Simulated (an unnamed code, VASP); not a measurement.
One calculation of WS2, two programs

```
CELL_PARAMETERS angstrom
6.31870 0.00000 0.00000
-3.15935 5.47216 0.00000
0.00000 0.00000 24.21215
ATOMIC_POSITIONS crystal
S 0.33237 0.16763 0.41007
S 0.33237 0.66475 0.41007
S 0.83525 0.16763 0.41007
S 0.83333 0.66667 0.40964
S 0.33788 0.16212 0.54027
S 0.33788 0.67576 0.54027
S 0.82424 0.16212 0.54027
S 0.83333 0.66667 0.54079
W 0.16667 0.33333 0.47594
W 0.16599 0.83300 0.47492
W 0.66700 0.33401 0.47492
W 0.66700 0.83300 0.47492
```

Alike in both runs: task single point; functional PBE; dispersion D3(BJ); k mesh 6 × 6 × 1; occupations gaussian, width 0.05 eV; no spin polarisation.

```csv
,VASP,unnamed code
version,VASP 6.6.1,unnamed code
potentials or method,"VASP PAW PBE potentials, release 64 (S, W_sv)","scalar-relativistic, plane waves, PAW"
plane-wave cutoff (eV),400,420
valence electrons in the cell,104,104
```

The unnamed code gave:

```
gap on the k mesh at the Fermi level (eV) : 1.91
rms of the force components (eV/Å)        : 0.191
```

Question: What did VASP give for the same quantities?

Answer: gap on the k mesh at the Fermi level (eV): 1.92; rms of the force components (eV/Å): 0.190.

Spin-orbit coupling is off throughout.

Run times:

|  | VASP | unnamed code |
| --- | --- | --- |
| wall time | not given | 14 s |
| run on | 1 core | 4 threads |
| processor | virtual AMD Turin | Arm Neoverse V1 |
| launch command | `mpirun -np 1 vasp_std > vasp.out` | `dft run input.yaml --threads 4 --pin off --max-ram 8847MiB --backend cpu --events-out ev --progress --plain --runs-dir out` |

Each time is that of a single run on a shared host, so it is rough. A run may also have computed things that aren't shown. The unnamed code was a development build.
